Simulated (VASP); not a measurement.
# Ti16GeN14 (a cell with a defect) in VASP: single point with PBE

Aim: the single point of Ti16GeN14 (a cell with a defect) with PBE.

Program: VASP 6.6.1. These are calculated values, not measurements. Logs are shortened: lines on timing, memory, paths and dates and some standing lists are left out, and cuts for length are marked.

### Step 1. The cell of the first run

The cell holds a defect, 31 atoms: a = 7.355 Å, b = 7.355 Å, c = 7.355 Å, α = 109.47°, β = 109.47°, γ = 109.47°.

### Step 2. Single point, PBE

Contents of INCAR:

```
PREC = Accurate ; ENCUT = 520
EDIFF = 1E-6 ; ISMEAR = 1
SIGMA = 0.1 ; LREAL = Auto
LASPH = T ; NELM = 120
ALGO = Normal ; ISIF = 2
LWAVE = F ; LCHARG = F
GGA = PE ; NBANDS = 159
GGA_COMPAT = F
```

Contents of KPOINTS:

```
Automatic mesh
0
Gamma
  2 2 2
```

Contents of POSCAR:

```
Ti16GeN14
1.0
   -4.2465873400      4.2465873400      4.2465873400
    4.2465873400     -4.2465873400      4.2465873400
    4.2465873400      4.2465873400     -4.2465873400
Ti N Ge
16 14 1
Direct
    0.0164612000      0.0446386200      0.0406025400
   -0.0188554800      0.2441913200      0.7365873200
    0.0226601600      0.4668241300      0.4629382300
   -0.0192937900      0.7402656800      0.2394767900
    0.2353116700     -0.0158165300      0.7576507900
    0.2332084500      0.2017680300      0.5251332900
    0.2314299500      0.5274142000      0.1981423100
    0.2341046600      0.7603880400     -0.0192260800
    0.4888579300     -0.0071395800      0.4905795700
    0.5359062300      0.2535739800      0.2503406200
    0.4886579400      0.4949806800     -0.0089901100
    0.5307140300      0.7837271000      0.7805521200
    0.7401145600     -0.0130803700      0.2489446700
    0.7384394600      0.2510863300     -0.0168591300
    0.7496103700      0.5093019800      0.7453276600
    0.7509900200      0.7486326900      0.5073683800
   -0.0269450500     -0.0157529500      0.4881701500
   -0.0242406300      0.4939764500     -0.0187972200
   -0.0129704900      0.7446877400      0.7397932300
    0.2407625300     -0.0046967700      0.2475790300
    0.2403566200      0.2511063600     -0.0086178800
    0.2404567100      0.4907818000      0.7433331800
    0.2400595400      0.7469187800      0.4867903300
    0.4778908700     -0.0070552800     -0.0127278900
    0.4933676800      0.2419657700      0.7494973300
    0.4910507800      0.7530248900      0.2361596000
    0.7512181700      0.0066834300      0.7535937900
    0.7532361900      0.2506147000      0.4932709900
    0.7529461700      0.4971441900      0.2467895700
    0.7514024300      0.7576541500      0.0031043000
    0.4246777100      0.4641585300      0.4608627400
```

Potentials or basis: VASP PAW PBE potentials, release 64 (Ti_sv, N, Ge_d).

Run with:

```
$ cat potpaw_PBE.64/Ti_sv/POTCAR potpaw_PBE.64/N/POTCAR potpaw_PBE.64/Ge_d/POTCAR > POTCAR
$ mpirun -np 1 vasp_std > vasp.out
```

OUTCAR:

```text
PREC = Accurate
   ENCUT = 520
   EDIFF = 1E-6
   ISMEAR = 1
   LREAL = Auto
   LASPH = T
   NELM = 120
   ISIF = 2
   GGA = PE

 ion  position               nearest neighbor table
   1  0.016  0.045  0.041-  21 2.06  20 2.06  27 2.20  30 2.20
   2  0.981  0.244  0.737-  28 2.03  27 2.06  22 2.12  18 2.12  17 2.13  21 2.15   7 2.80   6 2.82

   3  0.023  0.467  0.463-  23 2.05  22 2.05  28 2.22  29 2.22   7 2.91  14 2.91  13 2.91
   4  0.981  0.740  0.239-  29 2.03  30 2.05  18 2.12  23 2.12  17 2.13  20 2.15   6 2.80   7 2.82

   5  0.235  0.984  0.758-  24 1.97  19 2.00  21 2.11  23 2.19  25 2.23  17 2.26   8 2.68   6 2.70
                            16 2.91
   6  0.233  0.202  0.525-  17 1.90  25 1.91  20 2.13  22 2.17  31 2.27   5 2.70   4 2.80   2 2.82
                             9 2.82  11 2.83
   7  0.231  0.527  0.198-  18 1.89  26 1.92  21 2.13  23 2.16  31 2.28   8 2.71   2 2.80   4 2.82
                            11 2.82   9 2.83   3 2.91
   8  0.234  0.760  0.981-  24 2.00  19 2.01  20 2.11  22 2.19  26 2.21  18 2.23   5 2.68   7 2.71
                            15 2.91
   9  0.489  0.993  0.491-  23 2.09  20 2.10  26 2.11  25 2.14  27 2.17  28 2.21   6 2.82   7 2.83

  10  0.536  0.254  0.250-  28 1.97  29 1.98  24 2.01  20 2.35  31 2.36  14 2.83  13 2.84
  11  0.489  0.495  0.991-  22 2.09  21 2.09  25 2.12  26 2.13  30 2.18  29 2.20   7 2.82   6 2.83

  12  0.531  0.784  0.781-  30 2.00  27 2.00  24 2.02  22 2.33  23 2.34  31 2.35  14 2.82  13 2.82

  13  0.740  0.987  0.249-  26 2.00  17 2.02  30 2.07  28 2.11  24 2.25  12 2.82  10 2.84   3 2.91

  14  0.738  0.251  0.983-  25 2.00  18 2.05  27 2.07  29 2.11  24 2.22  12 2.82  10 2.83   3 2.91

  15  0.750  0.509  0.745-  18 2.03  19 2.03  30 2.14  28 2.18  25 2.24  31 2.42  16 2.87   8 2.91

  16  0.751  0.749  0.507-  19 2.01  17 2.03  27 2.14  29 2.18  26 2.28  31 2.43  15 2.87   5 2.91

  17  0.973  0.984  0.488-   6 1.90  13 2.02  16 2.03   4 2.13   2 2.13   5 2.26
  18  0.976  0.494  0.981-   7 1.89  15 2.03  14 2.05   2 2.12   4 2.12   8 2.23
  19  0.987  0.745  0.740-   5 2.00  16 2.01   8 2.01  15 2.03
  20  0.241  0.995  0.248-   1 2.06   9 2.10   8 2.11   6 2.13   4 2.15  10 2.35
  21  0.240  0.251  0.991-   1 2.06  11 2.09   5 2.11   7 2.13   2 2.15
  22  0.240  0.491  0.743-   3 2.05  11 2.09   2 2.12   6 2.17   8 2.19  12 2.33
  23  0.240  0.747  0.487-   3 2.05   9 2.09   4 2.12   7 2.16   5 2.19  12 2.34
  24  0.478  0.993  0.987-   5 1.97   8 2.00  10 2.01  12 2.02  14 2.22  13 2.25
  25  0.493  0.242  0.749-   6 1.91  14 2.00  11 2.12   9 2.14   5 2.23  15 2.24
  26  0.491  0.753  0.236-   7 1.92  13 2.00   9 2.11  11 2.13   8 2.21  16 2.28
  27  0.751  0.007  0.754-  12 2.00   2 2.06  14 2.07  16 2.14   9 2.17   1 2.20
  28  0.753  0.251  0.493-  10 1.97   2 2.03  13 2.11  15 2.18   9 2.21   3 2.22
  29  0.753  0.497  0.247-  10 1.98   4 2.03  14 2.11  16 2.18  11 2.20   3 2.22
  30  0.751  0.758  0.003-  12 2.00   4 2.05  13 2.07  15 2.14  11 2.18   1 2.20
  31  0.425  0.464  0.461-   6 2.27   7 2.28  12 2.35  10 2.36  15 2.42  16 2.43

  LATTYP: Found a body centered cubic cell.
 ALAT       =     8.4931746800

  Lattice vectors:

 A1 = (  -4.2465873400,   4.2465873400,   4.2465873400)
 A2 = (   4.2465873400,  -4.2465873400,   4.2465873400)
 A3 = (   4.2465873400,   4.2465873400,  -4.2465873400)

Analysis of symmetry for initial positions (statically):
=====================================================================
 Subroutine PRICEL returns:
 Original cell was already a primitive cell.

 Routine SETGRP: Setting up the symmetry group for a
 body centered cubic supercell.

 Subroutine GETGRP returns: Found  1 space group operations
 (whereof  1 operations were pure point group operations)
 out of a pool of 48 trial point group operations.

The static configuration has the point symmetry C_1 .

Analysis of symmetry for dynamics (positions and initial velocities):
=====================================================================
 Subroutine PRICEL returns:
 Original cell was already a primitive cell.

 Routine SETGRP: Setting up the symmetry group for a
 body centered cubic supercell.

 Subroutine GETGRP returns: Found  1 space group operations
 (whereof  1 operations were pure point group operations)
 out of a pool of 48 trial point group operations.

The dynamic configuration has the point symmetry C_1 .

 Subroutine INISYM returns: Found  1 space group operations
 (whereof  1 operations are pure point group operations),
 and found     1 'primitive' translations

----------------------------------------------------------------------------------------

                                     Primitive cell

  volume of cell :     306.3234

  direct lattice vectors                    reciprocal lattice vectors
    -4.246587340  4.246587340  4.246587340     0.000000000  0.117741603  0.117741603
     4.246587340 -4.246587340  4.246587340     0.117741603  0.000000000  0.117741603
     4.246587340  4.246587340 -4.246587340     0.117741603  0.117741603  0.000000000

  length of vectors
     7.355305032  7.355305032  7.355305032     0.166511772  0.166511772  0.166511772

  position of ions in fractional coordinates (direct lattice)
     0.016461200  0.044638620  0.040602540
     0.981144520  0.244191320  0.736587320
     0.022660160  0.466824130  0.462938230
     0.980706210  0.740265680  0.239476790
     0.235311670  0.984183470  0.757650790
     0.233208450  0.201768030  0.525133290
[... 23 lines left out ...]
     0.751402430  0.757654150  0.003104300
     0.424677710  0.464158530  0.460862740

  ion indices of the primitive-cell ions
   primitive index   ion index
                 1           1
                 2           2
                 3           3
                 4           4
                 5           5
                 6           6
[... 23 lines left out ...]
                30          30
                31          31

----------------------------------------------------------------------------------------

 KPOINTS: Automatic mesh

Automatic generation of k-mesh.
 Grid dimensions read from file:
 generate k-points for:    2    2    2

 Generating k-lattice:

  Cartesian coordinates                     Fractional coordinates (reciprocal lattice)
     0.000000000  0.058870801  0.058870801     0.500000000  0.000000000  0.000000000
     0.058870801  0.000000000  0.058870801     0.000000000  0.500000000  0.000000000
     0.058870801  0.058870801  0.000000000     0.000000000  0.000000000  0.500000000

  Length of vectors
     0.083255886  0.083255886  0.083255886

  Shift w.r.t. Gamma in fractional coordinates (k-lattice)
     0.000000000  0.000000000  0.000000000

 Subroutine IBZKPT returns following result:
 ===========================================

 Found      8 irreducible k-points:

 Following reciprocal coordinates:
            Coordinates               Weight
  0.000000  0.000000  0.000000      1.000000
  0.500000  0.000000  0.000000      1.000000
  0.000000  0.500000  0.000000      1.000000
  0.000000  0.000000  0.500000      1.000000
  0.500000 -0.000000  0.500000      1.000000
  0.500000  0.500000  0.000000      1.000000
 -0.000000  0.500000  0.500000      1.000000
  0.500000  0.500000  0.500000      1.000000
   k-points           NKPTS =      8   k-points in BZ     NKDIM =      8   number of bands    NBANDS=    159
   number of dos      NEDOS =    301   number of ions     NIONS =     31
   total plane-waves  NPLWV = 175616
   dimension x,y,z NGX =    56 NGY =   56 NGZ =   56
   dimension x,y,z NGXF=   112 NGYF=  112 NGZF=  112
   ions per type =              16  14   1
   NGX,Y,Z   is equivalent  to a cutoff of  12.66, 12.66, 12.66 a.u.
   NGXF,Y,Z  is equivalent  to a cutoff of  25.31, 25.31, 25.31 a.u.
 SYSTEM =  unknown system
   PREC   = accura    normal or accurate (medium, high low for compatibility)
   ISTART =      0    job   : 0-new  1-cont  2-samecut
   ICHARG =      2    charge: 1-file 2-atom 10-const
   ISPIN  =      1    spin polarized calculation?
   LNONCOLLINEAR =      F non collinear calculations
   LSORBIT =      F    spin-orbit coupling
   LASPH  =      T    aspherical Exc in radial PAW
   ENCUT  =  520.0 eV  38.22 Ry    6.18 a.u.  13.68 13.68 13.68*2*pi/ulx,y,z
   NELM   =    120;   NELMIN=  2; NELMDL= -5     # of ELM steps
   EDIFF  = 0.1E-05   stopping-criterion for ELM
   LREAL  =      T    real-space projection
   EDIFFG = 0.1E-04   stopping-criterion for IOM
   NSW    =      0    number of steps for IOM
   IBRION =     -1    ionic relax: 0-MD 1-quasi-New 2-CG
   NFREE  =      0    steps in history (QN), initial steepest desc. (CG)
   ISIF   =      2    stress and relaxation
   ISYM   =      2    0-nonsym 1-usesym 2-fastsym
   POTIM  = 0.5000    time-step for ionic-motion
   TEBEG  =    0.0;   TEEND  =   0.0 temperature during run
   PSTRESS=    0.0 pullay stress
   NELECT =     276.0000    total number of electrons
   NUPDOWN=      -1.0000    fix difference up-down
   EMIN   =  10.00;   EMAX   =-10.00  energy-range for DOS
   EFERMI =   0.00;   METHOD = LEGACY
   ISMEAR =     1;   SIGMA  =   0.10  broadening in eV -4-tet -1-fermi 0-gaus
   EFERMI_NEDOS =   21; number of points for ismear=-14 and -15
   IALGO  =     38    algorithm
   IMIX   =      4    mixing-type and parameters
     AMIX     =   0.40;   BMIX     =  1.00
     AMIX_MAG =   1.60;   BMIX_MAG =  1.00
  volume/ion in A,a.u.               =       9.88        66.68
  Fermi-wavevector in a.u.,A,eV,Ry     =   1.581191  2.988019 34.016831  2.500167
  Thomas-Fermi vector in A             =   2.681304
   LORBIT       =      0    0 simple, 1 ext, 2 COOP (PROOUT), +10 PAW based schemes
   GGA     = PE    functional components
   LHFCALC =     F    Hartree Fock is set to
   AEXX    =    0.0000 exact exchange contribution
   IVDW    =     0    specifies the selected vdW correction
   LEPSILON=     F    determine dielectric tensor
   LRPA    =     F    only Hartree local field effects (RPA)
 non-spin polarized calculation
 Methfessel and Paxton  Order N= 1 SIGMA  =   0.10
  energy-cutoff  :      520.00
  volume of cell :      306.32
 maximum number of plane-waves:      8272
 NGX is ok and might be reduce to    56
   NGX = 27   NGY = 27   NGZ = 27

 number of electron     276.0000006 magnetization

 Free energy of the ion-electron system (eV)
  ---------------------------------------------------
  ext. energy  EPLUGINS =         0.00000000
  ---------------------------------------------------
  free energy    TOTEN  =      -290.69249628 eV

  energy without entropy =     -290.70415274  energy(sigma->0) =     -290.69638177

 E-fermi :  11.3464     XC(G=0): -12.9922

 val. band max:       11.3192463902   @ k =  -0.0000   0.5000   0.5000
 cond. band min:      11.3624290744   @ k =   0.0000   0.0000   0.5000
 fundamental gap:      0.0431826842
 Fermi energy:        11.3464187623

 k-point     1 :       0.0000    0.0000    0.0000
  band No.  band energies     occupation
      1     -46.3968      2.00000
      2     -46.3344      2.00000
      3     -46.3139      2.00000
      4     -46.3048      2.00000
      5     -46.2468      2.00000
      6     -46.2449      2.00000
[... 1213 lines left out ...]
    149      12.6020     -0.00000
    150      12.6469     -0.00000
 [bands above 150 left out]

------------------------ aborting loop because EDIFF is reached ----------------------------------------

  FORCE on cell =-STRESS in cart. coord.  units (eV):
  Direction    XX          YY          ZZ          XY          YZ          ZX
  --------------------------------------------------------------------------------------
  -------------------------------------------------------------------------------------
  Total       18.5593962     36.3214671     34.9101379      0.1682642     -8.9297824      0.2202850
  in kB       97.0720611    189.9738355    182.5920959      0.8800801    -46.7058506      1.1521665
  external PRESSURE =     156.5459975 kB  Pullay stress =       0.0000000 kB

 VOLUME and BASIS-vectors are now :
 -----------------------------------------------------------------------------
  energy-cutoff  :      520.00
  volume of cell :      306.32
      direct lattice vectors                 reciprocal lattice vectors
    -4.246587340  4.246587340  4.246587340     0.000000000  0.117741603  0.117741603
     4.246587340 -4.246587340  4.246587340     0.117741603  0.000000000  0.117741603
     4.246587340  4.246587340 -4.246587340     0.117741603  0.117741603  0.000000000

 POSITION                                       TOTAL-FORCE (eV/Angst)
 -----------------------------------------------------------------------------------
      0.29208      0.05276      0.08704        -0.822654     -0.085970     -0.117885
     -0.00155      6.25752      2.07551        -0.018149     -0.146551     -0.323587
      3.85209      0.07973      0.11273         0.976034     -0.087200     -0.131408
     -0.00409      2.03801      6.29130        -0.012273     -0.282280     -0.148170
      6.39758      0.03728      1.96126        -0.050179     -1.331242      0.754851
      2.09651      2.36354     -0.38286        -0.099894     -0.558380      0.218769
[... 23 lines left out ...]
      0.03973     -0.01337      6.39516        -0.460894     -0.095494      0.131244
      2.12475      1.78944      1.81743        -0.025496      0.053230      0.076893
 -----------------------------------------------------------------------------------
    total drift:                                0.017183      0.022341     -0.012006

  FREE ENERGIE OF THE ION-ELECTRON SYSTEM (eV)
  ---------------------------------------------------
  free  energy   TOTEN  =      -290.6924962840 eV

  energy  without entropy=     -290.7041527381  energy(sigma->0) =     -290.69638177
```

It took 40 min on 1 thread of AMD EPYC 7R13, shared host; peak memory 0.58 GiB.

Results:

```
Free energy            : -290.6925 eV
Pressure               : 15.7 GPa
Largest force          : 2.051 eV/Å
Band gap on the k mesh : zero (bands 138 and 139 overlap by 0.33 eV)
```

Forces on the atoms (eV/Å):
```
Ti  -0.823 -0.086 -0.118
Ti  -0.018 -0.147 -0.324
Ti   0.976 -0.087 -0.131
Ti  -0.012 -0.282 -0.148
Ti  -0.050 -1.331  0.755
Ti  -0.100 -0.558  0.219
Ti  -0.080  0.331 -0.338
Ti  -0.059  0.636 -0.982
Ti   0.150  0.106  0.173
Ti  -1.183 -0.762 -0.743
Ti   0.085  0.104  0.173
Ti   1.175 -0.665 -0.642
Ti   0.136 -1.141 -0.562
Ti   0.124 -0.562 -0.812
Ti  -0.041  1.626 -0.725
Ti  -0.042 -0.969  1.597
N    0.009  1.436 -0.896
N    0.002 -1.049  1.091
N    0.205  0.156 -0.129
N    0.081  0.119  0.013
N    0.056  0.036  0.119
N   -0.028  0.112  0.121
N   -0.002  0.131  0.097
N   -0.171  1.598  1.274
N   -0.018  0.537  0.298
N   -0.028  0.468  0.447
N   -0.463  0.178 -0.097
N    0.301  0.024  0.051
N    0.304  0.085  0.011
N   -0.461 -0.095  0.131
Ge  -0.025  0.053  0.077
```

Levels at points of the mesh, in eV from the Fermi level:
| k point | band 136 | band 137 | band 138 | band 139 | band 140 | band 141 |
| --- | --- | --- | --- | --- | --- | --- |
| (0.00, 0.00, 0.00) | -0.35 | -0.26 | 0.10 | 0.80 | 0.87 | 0.89 |
| (0.50, 0.00, 0.00) | -0.41 | -0.13 | 0.02 | 0.12 | 0.19 | 0.20 |
| (0.00, 0.50, 0.00) | -0.41 | -0.15 | -0.13 | 0.02 | 0.11 | 0.24 |
| (0.00, 0.00, 0.50) | -0.42 | -0.15 | -0.13 | 0.02 | 0.12 | 0.25 |
| (0.50, 0.00, 0.50) | -0.41 | -0.18 | -0.09 | 0.04 | 0.11 | 0.20 |
| (0.50, 0.50, 0.00) | -0.41 | -0.19 | -0.09 | 0.06 | 0.10 | 0.20 |
| (0.00, 0.50, 0.50) | -0.49 | -0.26 | -0.20 | -0.16 | -0.03 | 0.10 |
| (0.50, 0.50, 0.50) | -1.26 | -0.12 | 0.17 | 0.65 | 0.67 | 0.72 |

Caveat: the k points lie up to 0.52 Å⁻¹ apart.

The gap in the log of VASP goes by the Fermi energy; the results here count the filled bands.